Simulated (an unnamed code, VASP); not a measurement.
**Two plane-wave programs on Ir**

POSCAR

```
Ir
1.0
    0.0000000000      1.9380890900      1.9380890900
    1.9380890900      0.0000000000      1.9380890900
    1.9380890900      1.9380890900      0.0000000000
Ir
1
Direct
    0.0000000000      0.0000000000      0.0000000000
```

INCAR.step1

```
SYSTEM = Ir
ALGO = Normal ; EDIFF = 1E-5
ENCUT = 620 ; GGA = PE
GGA_COMPAT = .False. ; ISMEAR = -1
LASPH = .True. ; LCHARG = .False.
LREAL = .False. ; LWAVE = .True.
NBANDS = 14 ; NELM = 120
PREC = Accurate ; SIGMA = 0.0198
```

INCAR.step2

```
SYSTEM = Ir
ALGO = Normal ; EDIFF = 1E-6
ENCUT = 620 ; GGA_COMPAT = .False.
ISIF = 2 ; ISMEAR = -1
ISTART = 1 ; LASPH = .True.
LCHARG = .True. ; LELF = .True.
LMIXTAU = .True. ; LREAL = .False.
LVHAR = .True. ; LWAVE = .False.
METAGGA = R2SCAN ; NBANDS = 14
NELM = 120 ; PREC = Accurate
SIGMA = 0.0198
```

File KPOINTS:

```
k-points
0
Gamma
  12 12 12
  0 0 0
```

Input for the unnamed code:

```yaml
crystal:
  lattice:
    - [0.0, 1.93808909, 1.93808909]
    - [1.93808909, 0.0, 1.93808909]
    - [1.93808909, 1.93808909, 0.0]
  atoms:
    - { symbol: Ir, position: [0.0, 0.0, 0.0] }
  symmetry: { tolerance: 0.0003 }
kpoints:
  mp_grid: { grid: [12, 12, 12], shift: [0, 0, 0] }
  band_path:
    path:
      - [0.0, 0.0, 0.0]
      - [0.5, 0.0, 0.5]
      - [0.625, 0.25, 0.625]
      - [0.375, 0.375, 0.75]
      - [0.0, 0.0, 0.0]
      - [0.5, 0.5, 0.5]
      - [0.5, 0.25, 0.75]
      - [0.5, 0.0, 0.5]
    npoints: 20
magnetization:
  spin_polarized: false
scf:
  occupations: { method: fermi_dirac, width: 0.0198 }
  lower_state_search: "off"
  max_iter: 200
hamiltonian:
  pseudopotentials: { kind: paw }
  xc: r2scan
basis:
  ecutwfc: 500
  fft_grid_basis: typed
output:
  forces: true
  stress: true
  eigenvalues: true
  bader: true
  populations: true
  elf: true
  write_potential: true
  volumetric_format: npy
  dos:
    e_range: [-12, 8]
    de: 0.05
    projected: { site_lists: { Ir: [Ir] } }
checkpoint:
  read: saved_state
```

Alike in both runs: task single point; functional r2SCAN; k mesh 12 × 12 × 12; occupations fermi-dirac, width 0.0198 eV; no spin polarisation.

|  | VASP | unnamed code |
| --- | --- | --- |
| version | VASP 6.6.1 | unnamed code |
| potentials or method | VASP PAW PBE potentials, release 64 (Ir_sv_GW) | PAW plane waves |
| plane-wave cutoff (eV) | 620 | 500 |
| valence electrons in the cell | 17 | 17 |

|  | VASP | unnamed code | unnamed code less VASP |
| --- | --- | --- | --- |
| pressure (GPa) | -10.1 | -9.2 | +0.90 |

VASP's potentials were made for PBE, not for r2SCAN.

Neither program's run includes spin-orbit coupling.

Cost of the runs:

- unnamed code: 7.7 s of wall time on 1 thread of an Arm Neoverse V1, started by `dft run input.yaml --threads 1 --pin off --max-ram 2560MiB --backend cpu --events-out ev --progress --plain --runs-dir out`.

Each time is that of a single run on a host shared with other jobs, which can slow it. A time includes anything else that the run computed. The unnamed code was a development build. These times show the scale of the cost.
